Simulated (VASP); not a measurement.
# AlAs (F-43m) in VASP: single point with r2SCAN

Aim: the single point of AlAs with r2SCAN.

Everything below comes from runs of VASP 6.6.1. Logs are shortened: lines on timing, memory, paths and dates and some standing lists are left out, and cuts for length are marked.

**1. The cell of the first run**

Symmetry: F-43m, No. 216, cubic system. Conventional cell: a = 5.661 Å, b = 5.661 Å, c = 5.661 Å, α = 90.00°, β = 90.00°, γ = 90.00°. Al (site symmetry -43m) has 4 As at 2.45 Å within 3.2 Å. As (site symmetry -43m) has 4 Al at 2.45 Å within 3.2 Å.

**2. Single point, r2SCAN**

The input, POSCAR:

```
AlAs
1.0
    0.0000000000      5.6608000000      5.6608000000
    5.6608000000      0.0000000000      5.6608000000
    5.6608000000      5.6608000000      0.0000000000
Al As
8 8
Direct
    0.0000000000      0.0000000000      0.0000000000
    0.0000000000      0.0000000000      0.5000000000
    0.0000000000      0.5000000000      0.0000000000
    0.0000000000      0.5000000000      0.5000000000
    0.5000000000      0.0000000000      0.0000000000
    0.5000000000      0.0000000000      0.5000000000
    0.5000000000      0.5000000000      0.0000000000
    0.5000000000      0.5000000000      0.5000000000
    0.1250000000      0.1250000000      0.1250000000
    0.1250000000      0.1250000000      0.6250000000
    0.1250000000      0.6250000000      0.1250000000
    0.1250000000      0.6250000000      0.6250000000
    0.6250000000      0.1250000000      0.1250000000
    0.6250000000      0.1250000000      0.6250000000
    0.6250000000      0.6250000000      0.1250000000
    0.6250000000      0.6250000000      0.6250000000
```

The input, INCAR.step1:

```
SYSTEM = AlAs
PREC = Accurate
ENCUT = 550
ISMEAR = -1
SIGMA = 0.05
LREAL = .False.
LASPH = .True.
NELM = 120
NBANDS = 46
GGA = PE
ALGO = Normal
EDIFF = 1E-5
LWAVE = .True.
LCHARG = .False.
GGA_COMPAT = .False.
```

The input, INCAR.step2:

```
SYSTEM = AlAs
PREC = Accurate
ENCUT = 550
EDIFF = 1E-6
ISMEAR = -1
SIGMA = 0.05
LREAL = .False.
LASPH = .True.
NELM = 120
ALGO = Normal
ISIF = 2
LWAVE = .False.
LCHARG = .False.
METAGGA = R2SCAN
LMIXTAU = .True.
NBANDS = 46
ISTART = 1
GGA_COMPAT = .False.
```

The input, KPOINTS:

```
regular mesh
0
Gamma
  2 2 2
  0 0 0
```

Potentials or basis: VASP PAW PBE potentials, release 64 (Al, As).

Run with:

```
> cat potpaw_PBE.64/Al/POTCAR potpaw_PBE.64/As/POTCAR > POTCAR
> cp INCAR.step1 INCAR
> mpirun -np 1 vasp_std > vasp.out
> cp INCAR.step2 INCAR
> mpirun -np 1 vasp_std > vasp.out
```

OUTCAR:

```text
SYSTEM = AlAs
   PREC = Accurate
   ENCUT = 550
   EDIFF = 1E-6
   ISMEAR = -1
   LREAL = .False.
   LASPH = .True.
   NELM = 120
   ISIF = 2
   METAGGA = R2SCAN
   ISTART = 1

 ion  position               nearest neighbor table
   1  0.000  0.000  0.000-  10 2.45   9 2.45  11 2.45  13 2.45
   2  0.000  0.000  0.500-   9 2.45  10 2.45  12 2.45  14 2.45
   3  0.000  0.500  0.000-  12 2.45  11 2.45   9 2.45  15 2.45
   4  0.000  0.500  0.500-  11 2.45  10 2.45  12 2.45  16 2.45
   5  0.500  0.000  0.000-  14 2.45  13 2.45   9 2.45  15 2.45
   6  0.500  0.000  0.500-  13 2.45  10 2.45  14 2.45  16 2.45
[... 8 lines left out ...]
  15  0.625  0.625  0.125-   8 2.45   5 2.45   7 2.45   3 2.45
  16  0.625  0.625  0.625-   7 2.45   6 2.45   4 2.45   8 2.45

  LATTYP: Found a face centered cubic cell.
 ALAT       =    11.3216000000

  Lattice vectors:

 A1 = (   0.0000000000,   5.6608000000,   5.6608000000)
 A2 = (   5.6608000000,   0.0000000000,   5.6608000000)
 A3 = (   5.6608000000,   5.6608000000,   0.0000000000)

Analysis of symmetry for initial positions (statically):
=====================================================================
 Subroutine PRICEL returns following result:

  LATTYP: Found a face centered cubic cell.
 ALAT       =     5.6608000000

  Lattice vectors:

 A1 = (   0.0000000000,   2.8304000000,   2.8304000000)
 A2 = (   2.8304000000,   0.0000000000,   2.8304000000)
 A3 = (   2.8304000000,   2.8304000000,   0.0000000000)

   8 primitive cells build up your supercell.

 Routine SETGRP: Setting up the symmetry group for a
 face centered cubic supercell.

 Subroutine GETGRP returns: Found 24 space group operations
 (whereof 24 operations were pure point group operations)
 out of a pool of 48 trial point group operations.

The static configuration has the point symmetry T_d .

Analysis of symmetry for dynamics (positions and initial velocities):
=====================================================================
 Subroutine PRICEL returns following result:

  LATTYP: Found a face centered cubic cell.
 ALAT       =     5.6608000000

  Lattice vectors:

 A1 = (   0.0000000000,   2.8304000000,   2.8304000000)
 A2 = (   2.8304000000,   0.0000000000,   2.8304000000)
 A3 = (   2.8304000000,   2.8304000000,   0.0000000000)

   8 primitive cells build up your supercell.

 Routine SETGRP: Setting up the symmetry group for a
 face centered cubic supercell.

 Subroutine GETGRP returns: Found 24 space group operations
 (whereof 24 operations were pure point group operations)
 out of a pool of 48 trial point group operations.

The dynamic configuration has the point symmetry T_d .

 Subroutine INISYM returns: Found 24 space group operations
 (whereof 24 operations are pure point group operations),
 and found     8 'primitive' translations

----------------------------------------------------------------------------------------

                                     Primitive cell

  volume of cell :      45.3496

  direct lattice vectors                    reciprocal lattice vectors
     0.000000000  2.830400000  2.830400000    -0.176653477  0.176653477  0.176653477
     2.830400000  0.000000000  2.830400000     0.176653477 -0.176653477  0.176653477
     2.830400000  2.830400000  0.000000000     0.176653477  0.176653477 -0.176653477

  length of vectors
     4.002790067  4.002790067  4.002790067     0.305972797  0.305972797  0.305972797

  position of ions in fractional coordinates (direct lattice)
     0.000000000  0.000000000  0.000000000
     0.250000000  0.250000000  0.250000000

  ion indices of the primitive-cell ions
   primitive index   ion index
                 1           1
                 2           9

----------------------------------------------------------------------------------------

 KPOINTS: regular mesh

Automatic generation of k-mesh.
 Grid dimensions read from file:
 generate k-points for:    2    2    2

 Generating k-lattice:

  Cartesian coordinates                     Fractional coordinates (reciprocal lattice)
    -0.044163369  0.044163369  0.044163369     0.500000000  0.000000000  0.000000000
     0.044163369 -0.044163369  0.044163369     0.000000000  0.500000000  0.000000000
     0.044163369  0.044163369 -0.044163369     0.000000000  0.000000000  0.500000000

  Length of vectors
     0.076493199  0.076493199  0.076493199

  Shift w.r.t. Gamma in fractional coordinates (k-lattice)
     0.000000000  0.000000000  0.000000000

 Subroutine IBZKPT returns following result:
 ===========================================

 Found      3 irreducible k-points:

 Following reciprocal coordinates:
            Coordinates               Weight
  0.000000  0.000000  0.000000      1.000000
  0.500000  0.000000  0.000000      4.000000
  0.500000  0.500000  0.000000      3.000000
   k-points           NKPTS =      3   k-points in BZ     NKDIM =      3   number of bands    NBANDS=     46
   number of dos      NEDOS =    301   number of ions     NIONS =     16
   total plane-waves  NPLWV = 262144
   dimension x,y,z NGX =    64 NGY =   64 NGZ =   64
   dimension x,y,z NGXF=   128 NGYF=  128 NGZF=  128
   ions per type =               8   8
   NGX,Y,Z   is equivalent  to a cutoff of  13.29, 13.29, 13.29 a.u.
   NGXF,Y,Z  is equivalent  to a cutoff of  26.58, 26.58, 26.58 a.u.
 SYSTEM =  AlAs
   PREC   = accura    normal or accurate (medium, high low for compatibility)
   ISTART =      1    job   : 0-new  1-cont  2-samecut
   ICHARG =      0    charge: 1-file 2-atom 10-const
   ISPIN  =      1    spin polarized calculation?
   LNONCOLLINEAR =      F non collinear calculations
   LSORBIT =      F    spin-orbit coupling
   LASPH  =      T    aspherical Exc in radial PAW
   ENCUT  =  550.0 eV  40.42 Ry    6.36 a.u.  15.31 15.31 15.31*2*pi/ulx,y,z
   NELM   =    120;   NELMIN=  2; NELMDL=  0     # of ELM steps
   EDIFF  = 0.1E-05   stopping-criterion for ELM
   LREAL  =      F    real-space projection
   EDIFFG = 0.1E-04   stopping-criterion for IOM
   NSW    =      0    number of steps for IOM
   IBRION =     -1    ionic relax: 0-MD 1-quasi-New 2-CG
   NFREE  =      0    steps in history (QN), initial steepest desc. (CG)
   ISIF   =      2    stress and relaxation
   ISYM   =      2    0-nonsym 1-usesym 2-fastsym
   POTIM  = 0.5000    time-step for ionic-motion
   TEBEG  =    0.0;   TEEND  =   0.0 temperature during run
   PSTRESS=    0.0 pullay stress
   NELECT =      64.0000    total number of electrons
   NUPDOWN=      -1.0000    fix difference up-down
   EMIN   =  10.00;   EMAX   =-10.00  energy-range for DOS
   EFERMI =   0.00;   METHOD = LEGACY
   ISMEAR =    -1;   SIGMA  =   0.05  broadening in eV -4-tet -1-fermi 0-gaus
   EFERMI_NEDOS =   21; number of points for ismear=-14 and -15
   IALGO  =     38    algorithm
   IMIX   =      4    mixing-type and parameters
     AMIX     =   0.40;   BMIX     =  1.00
     AMIX_MAG =   1.60;   BMIX_MAG =  1.00
  volume/ion in A,a.u.               =      22.67       153.02
  Fermi-wavevector in a.u.,A,eV,Ry     =   0.918150  1.735052 11.469706  0.843000
  Thomas-Fermi vector in A             =   2.043199
   LORBIT       =      0    0 simple, 1 ext, 2 COOP (PROOUT), +10 PAW based schemes
   METAGGA = R2SCAN    functional components
   LHFCALC =     F    Hartree Fock is set to
   AEXX    =    0.0000 exact exchange contribution
   IVDW    =     0    specifies the selected vdW correction
   LEPSILON=     F    determine dielectric tensor
   LRPA    =     F    only Hartree local field effects (RPA)
 non-spin polarized calculation
  energy-cutoff  :      550.00
  volume of cell :      362.80
 maximum number of plane-waves:     10777
 NGX is ok and might be reduce to    64

 number of electron      64.0000005 magnetization

 Free energy of the ion-electron system (eV)
  ---------------------------------------------------
  ext. energy  EPLUGINS =         0.00000000
  ---------------------------------------------------
  free energy    TOTEN  =      -180.74188823 eV

  energy without entropy =     -180.74188820  energy(sigma->0) =     -180.74188821

 E-fermi :   4.5825     XC(G=0):  -9.4315

 val. band max:        3.6972828475   @ k =   0.0000   0.0000   0.0000
 cond. band min:       5.4677692348   @ k =   0.0000   0.0000   0.0000
 fundamental gap:      1.7704863872
 Fermi energy:         4.5825253472

 k-point     1 :       0.0000    0.0000    0.0000
  band No.  band energies     occupation
      1      -8.6168      2.00000
      2      -7.1260      2.00000
      3      -7.1260      2.00000
      4      -7.1260      2.00000
      5      -7.1260      2.00000
      6      -6.5452      2.00000
[... 36 lines left out ...]
     43       6.4043      0.00000
     44       8.3927      0.00000

 k-point     2 :       0.5000    0.0000    0.0000
  band No.  band energies     occupation
      1      -8.0107      2.00000
      2      -8.0107      2.00000
      3      -6.8825      2.00000
      4      -6.8825      2.00000
      5      -6.8825      2.00000
      6      -6.8825      2.00000
[... 36 lines left out ...]
     43       9.0391      0.00000
     44       9.0391      0.00000

 k-point     3 :       0.5000    0.5000    0.0000
  band No.  band energies     occupation
      1      -7.8010      2.00000
      2      -7.8010      2.00000
      3      -7.2102      2.00000
      4      -7.2102      2.00000
      5      -7.2102      2.00000
      6      -7.2102      2.00000
[... 36 lines left out ...]
     43       9.8665      0.00000
     44       9.8665      0.00000
 [bands above 44 left out]

------------------------ aborting loop because EDIFF is reached ----------------------------------------

  FORCE on cell =-STRESS in cart. coord.  units (eV):
  Direction    XX          YY          ZZ          XY          YZ          ZX
  --------------------------------------------------------------------------------------
  -------------------------------------------------------------------------------------
  Total        2.1208689      2.1208689      2.1208689      0.0000000     -0.0000000      0.0000000
  in kB        9.3661470      9.3661470      9.3661470      0.0000000     -0.0000000      0.0000000
  external PRESSURE =       9.3661470 kB  Pullay stress =       0.0000000 kB

 VOLUME and BASIS-vectors are now :
 -----------------------------------------------------------------------------
  energy-cutoff  :      550.00
  volume of cell :      362.80
      direct lattice vectors                 reciprocal lattice vectors
     0.000000000  5.660800000  5.660800000    -0.088326738  0.088326738  0.088326738
     5.660800000  0.000000000  5.660800000     0.088326738 -0.088326738  0.088326738
     5.660800000  5.660800000  0.000000000     0.088326738  0.088326738 -0.088326738

 POSITION                                       TOTAL-FORCE (eV/Angst)
 -----------------------------------------------------------------------------------
      0.00000      0.00000      0.00000         0.000000     -0.000000     -0.000000
      2.83040      2.83040      0.00000        -0.000000      0.000000     -0.000000
      2.83040      0.00000      2.83040         0.000000      0.000000     -0.000000
      5.66080      2.83040      2.83040         0.000000      0.000000     -0.000000
      0.00000      2.83040      2.83040         0.000000     -0.000000     -0.000000
      2.83040      5.66080      2.83040         0.000000      0.000000     -0.000000
[... 8 lines left out ...]
      4.24560      4.24560      7.07600        -0.000000     -0.000000      0.000000
      7.07600      7.07600      7.07600        -0.000000     -0.000000      0.000000
 -----------------------------------------------------------------------------------
    total drift:                                0.000001      0.000001      0.000001

  FREE ENERGIE OF THE ION-ELECTRON SYSTEM (eV)
  ---------------------------------------------------
  free  energy   TOTEN  =      -180.7418882255 eV

  energy  without entropy=     -180.7418881968  energy(sigma->0) =     -180.74188821
```

Run time: 18 min. Hardware: 1 thread of Intel Xeon 8259CL, shared host; peak memory 0.64 GiB.

Results:

```
Free energy            : -180.7419 eV
Pressure               : 0.9 GPa
Band gap on the k mesh : 1.77 eV
```

Caveat: the k points lie up to 0.48 Å⁻¹ apart; the PAW data sets were made with another functional, which shifts forces and pressure a little. r2SCAN opens gaps a little over a GGA but as a rule still falls short of measured ones.
